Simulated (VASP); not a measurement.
Write the native input for VASP 6.6.1 that does the following.

```
Task                   : single point
Functional             : PBEsol
Potentials or basis    : VASP PAW PBE potentials, release 64 (Ac, Ag, Ge_d)
Cutoff                 : 520 eV
k mesh                 : 8 × 8 × 8
Occupations            : gaussian, width 0.05 eV
Spin                   : no spin polarisation
Dipole correction      : no
Further INCAR settings : ALGO = Normal; EDIFF = 1e-07; NBANDS = 25
```

The structure of AcAgGe lies in POSCAR:

```
AcAgGe
1.0
    4.4918899083      0.0000000000      0.0000000000
   -2.2459449541      3.8900907716      0.0000000000
    0.0000000000      0.0000000000      4.3720300805
Ac Ag Ge
1 1 1
Direct
    0.0000000000      0.0000000000      0.0000000000
    0.6666666667      0.3333333333      0.5000000000
    0.3333333333      0.6666666667      0.5000000000
```

These files were run (other wordings do the same):

INCAR

```
SYSTEM = AcAgGe
PREC = Accurate ; ENCUT = 520
EDIFF = 1E-7 ; ISMEAR = 0
SIGMA = 0.05 ; LREAL = .FALSE.
LASPH = .TRUE. ; NELM = 100
ALGO = Normal ; ISIF = 2
LWAVE = .FALSE. ; LCHARG = .FALSE.
GGA = PS ; NBANDS = 25
```

KPOINTS

```
regular mesh
0
G
  8 8 8
  0 0 0
```

Potentials or basis: VASP PAW PBE potentials, release 64 (Ac, Ag, Ge_d).

Run with:

```console
$ cat potpaw_PBE.64/Ac/POTCAR potpaw_PBE.64/Ag/POTCAR potpaw_PBE.64/Ge_d/POTCAR > POTCAR
$ mpirun -np 1 vasp_std > vasp.out
```

It gave:

The pressure is -0.2 GPa and the band gap on the k mesh is zero (bands 18 and 19 overlap by 1.12 eV).

Caveat: the PAW data sets were made with another functional, which shifts forces and pressure a little; spin-orbit coupling is left out, which moves the levels of the heavy elements.

Wall time 99 s on 1 thread of Intel(R) Xeon(R) Platinum 8259CL CPU @ 2.50GHz (Skylake/Cascade Lake), with other jobs on the host, peak memory 0.29 GiB.
